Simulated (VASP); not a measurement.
# GaN (Cmm2) in VASP: further runs

GaN is run at these levels: PBE; tasks: single point.

All numbers are computed with VASP 6.6.1; they aren't measurements. Logs are shortened: lines on timing, memory, paths and dates and some standing lists are left out, and cuts for length are marked.

### 1 The cell of the first run

It takes space group Cmm2 (No. 35, orthorhombic). The conventional cell has a = 6.374 Å, b = 6.374 Å, c = 4.507 Å, α = 90.00°, β = 90.00°, γ = 90.00°. Ga (site symmetry mm2) has 4 N at 1.70 to 2.31 Å within 2.4 Å. Within 2.6 Å of Ga (site symmetry mm2) lie 4 N at 1.95 Å. Ga (site symmetry 2) has 4 N at 1.95 Å within 2.6 Å. Within 2.6 Å of N (site symmetry m) lie 4 Ga at 1.95 to 2.31 Å. N (site symmetry m) has 4 Ga at 1.70 to 1.95 Å within 2.3 Å.

### 2 Single point, PBE (atom 1 (Ga) moved +0.540 Å along Cartesian [0 0 1])

INCAR

```
SYSTEM = GaN
PREC = Accurate
ENCUT = 520
EDIFF = 1E-6
ISMEAR = 0
SIGMA = 0.05
LREAL = .FALSE.
LASPH = .TRUE.
NELM = 100
ALGO = Normal
ISIF = 2
LWAVE = .FALSE.
LCHARG = .TRUE.
GGA = PE
LELF = .TRUE.
LVHAR = .TRUE.
NBANDS = 46
```

KPOINTS

```
Automatic mesh
0
G
  6 6 6
  0 0 0
```

POSCAR

```
GaN
1.0
    4.5070012150      0.0000000000      0.0000000000
    0.0000000000     -4.5070012150      0.0000000000
    0.0000000000      0.0000000000     -4.5070012150
Ga N
4 4
Direct
    0.0000000000      0.5000000000      0.3801864090
    0.5000000000      0.0000000000      0.5000000000
    0.5000000000      0.5000000000      0.0000000000
    0.0000000000      0.0000000000      0.0000000000
    0.7500000000      0.7500000000      0.7500000000
    0.2500000000      0.2500000000      0.7500000000
    0.2500000000      0.7500000000      0.2500000000
    0.7500000000      0.2500000000      0.2500000000
```

Potentials or basis: VASP PAW PBE potentials, release 64 (Ga_d, N).

The run is started by

```bash
$ cat potpaw_PBE.64/Ga_d/POTCAR potpaw_PBE.64/N/POTCAR > POTCAR
$ mpirun -np 1 vasp_std > vasp.out
```

OUTCAR:

```text
SYSTEM = GaN
   PREC = Accurate
   ENCUT = 520
   EDIFF = 1E-6
   ISMEAR = 0
   LREAL = .FALSE.
   LASPH = .TRUE.
   NELM = 100
   ISIF = 2
   GGA = PE

 ion  position               nearest neighbor table
   1  0.000  0.500  0.380-   7 1.70   8 1.70   5 2.31   6 2.31   3 2.83   4 2.83   4 2.83   3 2.83

   2  0.500  0.000  0.500-   5 1.95   6 1.95   7 1.95   8 1.95
   3  0.500  0.500  0.000-   5 1.95   6 1.95   7 1.95   8 1.95   1 2.83   1 2.83
   4  0.000  0.000  0.000-   5 1.95   6 1.95   7 1.95   8 1.95   1 2.83   1 2.83
   5  0.750  0.750  0.750-   2 1.95   3 1.95   4 1.95   1 2.31
   6  0.250  0.250  0.750-   2 1.95   3 1.95   4 1.95   1 2.31
   7  0.250  0.750  0.250-   1 1.70   2 1.95   3 1.95   4 1.95
   8  0.750  0.250  0.250-   1 1.70   2 1.95   3 1.95   4 1.95

  LATTYP: Found a simple cubic cell.
 ALAT       =     4.5070012150

  Lattice vectors:

 A1 = (   4.5070012150,   0.0000000000,   0.0000000000)
 A2 = (   0.0000000000,  -4.5070012150,   0.0000000000)
 A3 = (   0.0000000000,   0.0000000000,  -4.5070012150)

Analysis of symmetry for initial positions (statically):
=====================================================================
 Subroutine PRICEL returns:
 Original cell was already a primitive cell.

 Routine SETGRP: Setting up the symmetry group for a
 simple cubic supercell.

 Subroutine GETGRP returns: Found  4 space group operations
 (whereof  2 operations were pure point group operations)
 out of a pool of 48 trial point group operations.

The static configuration has the point symmetry C_2 .
 The point group associated with its full space group is C_2v.

Analysis of symmetry for dynamics (positions and initial velocities):
=====================================================================
 Subroutine PRICEL returns:
 Original cell was already a primitive cell.

 Routine SETGRP: Setting up the symmetry group for a
 simple cubic supercell.

 Subroutine GETGRP returns: Found  4 space group operations
 (whereof  2 operations were pure point group operations)
 out of a pool of 48 trial point group operations.

The dynamic configuration has the point symmetry C_2 .
 The point group associated with its full space group is C_2v.

 Subroutine INISYM returns: Found  4 space group operations
 (whereof  2 operations are pure point group operations),
 and found     1 'primitive' translations

----------------------------------------------------------------------------------------

                                     Primitive cell

  volume of cell :      91.5510

  direct lattice vectors                    reciprocal lattice vectors
     4.507001215  0.000000000  0.000000000     0.221877020  0.000000000  0.000000000
     0.000000000 -4.507001215  0.000000000     0.000000000 -0.221877020  0.000000000
     0.000000000  0.000000000 -4.507001215     0.000000000  0.000000000 -0.221877020

  length of vectors
     4.507001215  4.507001215  4.507001215     0.221877020  0.221877020  0.221877020

  position of ions in fractional coordinates (direct lattice)
     0.000000000  0.500000000  0.380186409
     0.500000000  0.000000000  0.500000000
     0.500000000  0.500000000  0.000000000
     0.000000000  0.000000000  0.000000000
     0.750000000  0.750000000  0.750000000
     0.250000000  0.250000000  0.750000000
     0.250000000  0.750000000  0.250000000
     0.750000000  0.250000000  0.250000000

  ion indices of the primitive-cell ions
   primitive index   ion index
                 1           1
                 2           2
                 3           3
                 4           4
                 5           5
                 6           6
                 7           7
                 8           8

----------------------------------------------------------------------------------------

 KPOINTS: Automatic mesh

Automatic generation of k-mesh.
 Grid dimensions read from file:
 generate k-points for:    6    6    6

 Generating k-lattice:

  Cartesian coordinates                     Fractional coordinates (reciprocal lattice)
     0.036979503  0.000000000  0.000000000     0.166666667  0.000000000  0.000000000
     0.000000000 -0.036979503  0.000000000     0.000000000  0.166666667  0.000000000
     0.000000000  0.000000000 -0.036979503     0.000000000  0.000000000  0.166666667

  Length of vectors
     0.036979503  0.036979503  0.036979503

  Shift w.r.t. Gamma in fractional coordinates (k-lattice)
     0.000000000  0.000000000  0.000000000

 Subroutine IBZKPT returns following result:
 ===========================================

 Found     52 irreducible k-points:

 Following reciprocal coordinates:
            Coordinates               Weight
  0.000000  0.000000  0.000000      1.000000
  0.166667  0.000000  0.000000      4.000000
  0.000000  0.000000  0.166667      2.000000
  0.333333  0.000000  0.000000      4.000000
  0.000000  0.000000  0.333333      2.000000
  0.500000  0.000000  0.000000      2.000000
[... 16 lines left out ...]
  0.333333  0.000000  0.500000      4.000000
  0.500000  0.500000  0.000000      1.000000
 [... further k-points ...]
   k-points           NKPTS =     52   k-points in BZ     NKDIM =     52   number of bands    NBANDS=     46
   number of dos      NEDOS =    301   number of ions     NIONS =      8
   total plane-waves  NPLWV =  46656
   dimension x,y,z NGX =    36 NGY =   36 NGZ =   36
   dimension x,y,z NGXF=    72 NGYF=   72 NGZF=   72
   ions per type =               4   4
   NGX,Y,Z   is equivalent  to a cutoff of  13.28, 13.28, 13.28 a.u.
   NGXF,Y,Z  is equivalent  to a cutoff of  26.56, 26.56, 26.56 a.u.
 SYSTEM =  GaN
   PREC   = accura    normal or accurate (medium, high low for compatibility)
   ISTART =      0    job   : 0-new  1-cont  2-samecut
   ICHARG =      2    charge: 1-file 2-atom 10-const
   ISPIN  =      1    spin polarized calculation?
   LNONCOLLINEAR =      F non collinear calculations
   LSORBIT =      F    spin-orbit coupling
   LASPH  =      T    aspherical Exc in radial PAW
   ENCUT  =  520.0 eV  38.22 Ry    6.18 a.u.   8.38  8.38  8.38*2*pi/ulx,y,z
   NELM   =    100;   NELMIN=  2; NELMDL= -5     # of ELM steps
   EDIFF  = 0.1E-05   stopping-criterion for ELM
   LREAL  =      F    real-space projection
   EDIFFG = 0.1E-04   stopping-criterion for IOM
   NSW    =      0    number of steps for IOM
   IBRION =     -1    ionic relax: 0-MD 1-quasi-New 2-CG
   NFREE  =      0    steps in history (QN), initial steepest desc. (CG)
   ISIF   =      2    stress and relaxation
   ISYM   =      2    0-nonsym 1-usesym 2-fastsym
   POTIM  = 0.5000    time-step for ionic-motion
   TEBEG  =    0.0;   TEEND  =   0.0 temperature during run
   PSTRESS=    0.0 pullay stress
   NELECT =      72.0000    total number of electrons
   NUPDOWN=      -1.0000    fix difference up-down
   EMIN   =  10.00;   EMAX   =-10.00  energy-range for DOS
   EFERMI =   0.00;   METHOD = LEGACY
   ISMEAR =     0;   SIGMA  =   0.05  broadening in eV -4-tet -1-fermi 0-gaus
   EFERMI_NEDOS =   21; number of points for ismear=-14 and -15
   IALGO  =     38    algorithm
   IMIX   =      4    mixing-type and parameters
     AMIX     =   0.40;   BMIX     =  1.00
     AMIX_MAG =   1.60;   BMIX_MAG =  1.00
  volume/ion in A,a.u.               =      11.44        77.23
  Fermi-wavevector in a.u.,A,eV,Ry     =   1.511117  2.855596 31.068543  2.283473
  Thomas-Fermi vector in A             =   2.621216
   LORBIT       =      0    0 simple, 1 ext, 2 COOP (PROOUT), +10 PAW based schemes
   GGA     = PE    functional components
   LHFCALC =     F    Hartree Fock is set to
   AEXX    =    0.0000 exact exchange contribution
   IVDW    =     0    specifies the selected vdW correction
   LEPSILON=     F    determine dielectric tensor
   LRPA    =     F    only Hartree local field effects (RPA)
 non-spin polarized calculation
 Gauss-broadening in eV      SIGMA  =   0.05
  energy-cutoff  :      520.00
  volume of cell :       91.55
 maximum number of plane-waves:      2517
 NGX is ok and might be reduce to    36
   NGX = 17   NGY = 17   NGZ = 17

 number of electron      72.0000032 magnetization

 Free energy of the ion-electron system (eV)
  ---------------------------------------------------
  ext. energy  EPLUGINS =         0.00000000
  ---------------------------------------------------
  free energy    TOTEN  =       -46.27310926 eV

  energy without entropy =      -46.27310926  energy(sigma->0) =      -46.27310926

 E-fermi :   5.9182     XC(G=0): -11.6570

 val. band max:        5.7011849209   @ k =   0.0000   0.0000   0.0000
 cond. band min:       6.6818813064   @ k =   0.0000   0.0000   0.0000
 fundamental gap:      0.9806963855
 Fermi energy:         5.9181619314

 k-point     1 :       0.0000    0.0000    0.0000
  band No.  band energies     occupation
      1     -11.6308      2.00000
      2     -10.5078      2.00000
      3      -9.4551      2.00000
      4      -9.1749      2.00000
      5      -8.6750      2.00000
      6      -8.6322      2.00000
[... 38 lines left out ...]
     45      15.8179      0.00000
     46      15.9248      0.00000

 k-point     2 :       0.1667    0.0000    0.0000
  band No.  band energies     occupation
      1     -11.5591      2.00000
      2     -10.5528      2.00000
      3      -9.4139      2.00000
      4      -9.1737      2.00000
      5      -8.6714      2.00000
      6      -8.6270      2.00000
[... 38 lines left out ...]
     45      15.8052      0.00000
     46      16.0527      0.00000

 k-point     3 :       0.0000    0.0000    0.1667
  band No.  band energies     occupation
      1     -11.5917      2.00000
      2     -10.5087      2.00000
      3      -9.4212      2.00000
      4      -9.1687      2.00000
      5      -8.6711      2.00000
      6      -8.6271      2.00000
[... 38 lines left out ...]
     45      15.8658      0.00000
     46      16.1083      0.00000

 k-point     4 :       0.3333    0.0000    0.0000
  band No.  band energies     occupation
      1     -11.3859      2.00000
      2     -10.6689      2.00000
      3      -9.3150      2.00000
      4      -9.1797      2.00000
      5      -8.6652      2.00000
      6      -8.6155      2.00000
[... 920 lines left out ...]
     45      14.1627      0.00000
     46      14.7095      0.00000

 k-point    23 :       0.3333    0.0000    0.5000
  band No.  band energies     occupation
      1     -11.3062      2.00000
      2     -10.6409      2.00000
      3      -9.2593      2.00000
      4      -9.1778      2.00000
      5      -8.6608      2.00000
      6      -8.6026      2.00000
[... 38 lines left out ...]
     45      14.2819      0.00000
     46      14.6652      0.00000

 k-point    24 :       0.5000    0.5000    0.0000
  band No.  band energies     occupation
      1     -11.2011      2.00000
      2     -10.7313      2.00000
      3      -9.1982      2.00000
      4      -9.1963      2.00000
      5      -8.6547      2.00000
      6      -8.6304      2.00000
[... 38 lines left out ...]
     45      14.0983      0.00000
     46      14.9024      0.00000

 [... further k-points ...]
[... 5 lines left out ...]
  --------------------------------------------------------------------------------------
  -------------------------------------------------------------------------------------
  Total        9.9669678      9.9669678      1.9971680     -5.4813958      0.0000000      0.0000000
  in kB      174.4257551    174.4257551     34.9512055    -95.9265268      0.0000000      0.0000000
  external PRESSURE =     127.9342386 kB  Pullay stress =       0.0000000 kB

 VOLUME and BASIS-vectors are now :
 -----------------------------------------------------------------------------
  energy-cutoff  :      520.00
  volume of cell :       91.55
      direct lattice vectors                 reciprocal lattice vectors
     4.507001215  0.000000000  0.000000000     0.221877020  0.000000000  0.000000000
     0.000000000 -4.507001215  0.000000000     0.000000000 -0.221877020  0.000000000
     0.000000000  0.000000000 -4.507001215     0.000000000  0.000000000 -0.221877020

 POSITION                                       TOTAL-FORCE (eV/Angst)
 -----------------------------------------------------------------------------------
      0.00000     -2.25350     -1.71350         0.000000      0.000000     -7.443303
      2.25350      0.00000     -2.25350         0.000000      0.000000     -1.619128
      2.25350     -2.25350      0.00000         0.000000      0.000000      2.282158
      0.00000      0.00000      0.00000         0.000000      0.000000      2.282158
      3.38025     -3.38025     -3.38025         0.294203      0.294203      0.570427
      1.12675     -1.12675     -3.38025        -0.294203     -0.294203      0.570427
      1.12675     -3.38025     -1.12675         2.688431     -2.688431      1.678630
      3.38025     -1.12675     -1.12675        -2.688431      2.688431      1.678630
 -----------------------------------------------------------------------------------
    total drift:                                0.000000     -0.000000      0.000694

  FREE ENERGIE OF THE ION-ELECTRON SYSTEM (eV)
  ---------------------------------------------------
  free  energy   TOTEN  =       -46.2731092604 eV

  energy  without entropy=      -46.2731092604  energy(sigma->0) =      -46.27310926
```

It took 3.9 min on 1 thread of Intel Xeon Platinum 8259CL at 2.50GHz (Skylake/Cascade Lake), shared host; peak memory 0.3 GiB.

Results:

```
Free energy            : -46.2731 eV
Pressure               : 12.8 GPa
Largest force          : 7.443 eV/Å
Band gap on the k mesh : 0.98 eV
```

Forces on the atoms (eV/Å):
```
Ga   0.000  0.000 -7.443
Ga   0.000  0.000 -1.619
Ga   0.000  0.000  2.282
Ga   0.000  0.000  2.282
N    0.294  0.294  0.570
N   -0.294 -0.294  0.570
N    2.688 -2.688  1.679
N   -2.688  2.688  1.679
```

Levels at points of the mesh, in eV from the valence-band top:
| k point | band 32 | band 33 | band 34 | band 35 | band 36 | band 37 | band 38 | band 39 | band 40 | band 41 |
| --- | --- | --- | --- | --- | --- | --- | --- | --- | --- | --- |
| (0.00, 0.00, 0.00) | -2.63 | -2.52 | -0.52 | -0.30 | 0.00 | 0.98 | 1.56 | 3.22 | 3.90 | 5.40 |
| (0.50, 0.00, 0.00) | -3.07 | -1.90 | -1.88 | -1.48 | -1.32 | 3.54 | 3.75 | 5.96 | 6.09 | 6.49 |
| (0.00, 0.00, 0.50) | -3.21 | -3.19 | -2.78 | -1.25 | -0.79 | 3.52 | 4.71 | 4.83 | 6.33 | 6.37 |
| (0.50, 0.50, 0.00) | -3.24 | -2.75 | -2.10 | -0.90 | -0.32 | 5.46 | 5.49 | 5.63 | 5.68 | 6.73 |
| (0.00, 0.50, 0.50) | -2.82 | -1.71 | -1.53 | -1.16 | -0.81 | 5.43 | 5.56 | 5.95 | 6.09 | 6.10 |
| (0.50, 0.50, 0.50) | -1.54 | -1.25 | -0.84 | -0.83 | -0.16 | 3.60 | 4.02 | 4.34 | 4.34 | 6.93 |

Caveat: the cell differs from its parent crystal (atom 1 (Ga) moved +0.540 Å along Cartesian [0 0 1]); the cell stands under pressure; forces of over 1 eV/Å act on the atoms, so gaps and moduli don't describe the material at rest.

### 3 Single point, PBE (atom 1 (Ga) moved +0.420 Å along Cartesian [0 0 1])

INCAR

```
SYSTEM = GaN
PREC = Accurate ; ENCUT = 520
EDIFF = 1E-6 ; ISMEAR = 0
SIGMA = 0.05 ; LREAL = .False.
LASPH = .True. ; NELM = 100
ALGO = Normal ; ISIF = 2
LWAVE = .False. ; LCHARG = .True.
GGA = PE ; LELF = .True.
LVHAR = .True. ; NBANDS = 46
```

KPOINTS

```
regular mesh
0
Gamma
  6 6 6
  0 0 0
```

Changes to POSCAR since step 2:

```diff
@@ -8,3 +8,3 @@
 Direct
-    0.0000000000      0.5000000000      0.3801864090
+    0.0000000000      0.5000000000      0.4068116515
     0.5000000000      0.0000000000      0.5000000000
```

Potentials or basis: VASP PAW PBE potentials, release 64 (Ga_d, N).

The run is started by

```bash
$ cat potpaw_PBE.64/Ga_d/POTCAR potpaw_PBE.64/N/POTCAR > POTCAR
$ mpirun -np 1 vasp_std > vasp.out
```

Wall time 4.2 min (1 thread of Intel Xeon Platinum 8259CL at 2.50GHz (Skylake/Cascade Lake), shared host); peak memory 0.3 GiB.

It converged, with:

```yaml
Free_energy: -47.1116 eV
Pressure: 10.0 GPa
Largest_force: 6.444 eV/Å
Band_gap_on_the_k_mesh: 1.19 eV
```

Forces in eV/Å, atoms in the order of the input:
```
Ga   0.000  0.000 -6.444
Ga   0.000  0.000 -1.296
Ga   0.000  0.000  1.804
Ga   0.000  0.000  1.804
N    0.340  0.340  0.635
N   -0.340 -0.340  0.635
N    1.882 -1.882  1.432
N   -1.882  1.882  1.432
```

Stress tensor (GPa, compression positive):
```
12.92 -7.12  0.00
-7.12 12.92  0.00
 0.00  0.00  4.18
```

Levels at points of the mesh, in eV from the valence-band top:
```tsv
k point	band 32	band 33	band 34	band 35	band 36	band 37	band 38	band 39	band 40	band 41
(0.00, 0.00, 0.00)	-2.68	-2.54	-0.41	-0.22	0.00	1.19	1.95	3.23	3.87	5.79
(0.50, 0.00, 0.00)	-3.12	-1.79	-1.78	-1.52	-1.41	3.84	3.98	6.04	6.11	6.78
(0.00, 0.00, 0.50)	-3.33	-2.80	-2.48	-1.26	-0.90	3.74	4.83	5.07	6.36	6.62
(0.50, 0.50, 0.00)	-3.24	-2.34	-1.85	-0.89	-0.44	5.76	5.78	5.86	5.89	6.87
(0.00, 0.50, 0.50)	-2.86	-1.58	-1.40	-1.16	-0.86	5.70	5.91	6.17	6.21	6.23
(0.50, 0.50, 0.50)	-1.42	-1.16	-0.88	-0.82	-0.30	3.91	4.19	4.41	4.43	7.38
```

Caveat: the cell differs from its parent crystal (atom 1 (Ga) moved +0.420 Å along Cartesian [0 0 1]); the cell stands under pressure; forces of over 1 eV/Å act on the atoms, so gaps and moduli don't describe the material at rest.

(Part 1 of 2 ends here.)
